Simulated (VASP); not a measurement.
Input of a VASP 6.6.1 run:

POSCAR

```
Si2W
1.0
   -1.5940298158      1.5940298158      3.8805496467
    1.5940298158     -1.5940298158      3.8805496467
    1.5940298158      1.5940298158     -3.8805496467
Si W
2 1
Direct
    0.3345618663      0.3345618663      0.0000000000
    0.6654381337      0.6654381337      0.0000000000
    0.0000000000      0.0000000000      0.0000000000
```

Contents of INCAR.step1:

```
ALGO = Normal
EDIFF = 1E-4
ENCUT = 520
GGA = PE
ISMEAR = 0
LASPH = T
LCHARG = F
LREAL = F
LWAVE = T
NBANDS = 18
NELM = 60
PREC = Accurate
SIGMA = 0.05
```

The input INCAR.step2:

```
ALGO = Normal
EDIFF = 1E-6
ENCUT = 520
ISIF = 2
ISMEAR = 0
ISTART = 1
LASPH = T
LCHARG = F
LMIXTAU = T
LREAL = F
LWAVE = F
METAGGA = R2SCAN
NBANDS = 18
NELM = 60
PREC = Accurate
SIGMA = 0.05
```

File KPOINTS:

```
k-points
0
Gamma
  14 14 14
```

Potentials or basis: VASP PAW PBE potentials, release 64 (Si, W_sv).

Command:

```console
$ cat potpaw_PBE.64/Si/POTCAR potpaw_PBE.64/W_sv/POTCAR > POTCAR
$ cp INCAR.step1 INCAR
$ mpirun -np 1 vasp_std > vasp.out
$ cp INCAR.step2 INCAR
$ mpirun -np 1 vasp_std > vasp.out
```

(1) Predict the largest force.

(2) What does it give for the pressure?

(3) Estimate the band gap on the k mesh.

## Answers

(1) 0.015 eV/Å.

(2) 5.2 GPa.

(3) zero (bands 11 and 12 overlap by 1.34 eV).

Caveat: the cell stands under pressure; the PAW data sets were made with another functional, which shifts forces and pressure a little; spin-orbit coupling is left out, which moves the levels of the heavy elements.

Cost: the r2SCAN single point behind this (3 atoms in its input) took 9.7 min (wall time) on one MPI rank of Intel Xeon Platinum 8488C (Sapphire Rapids). The host was shared, so the time is rough.
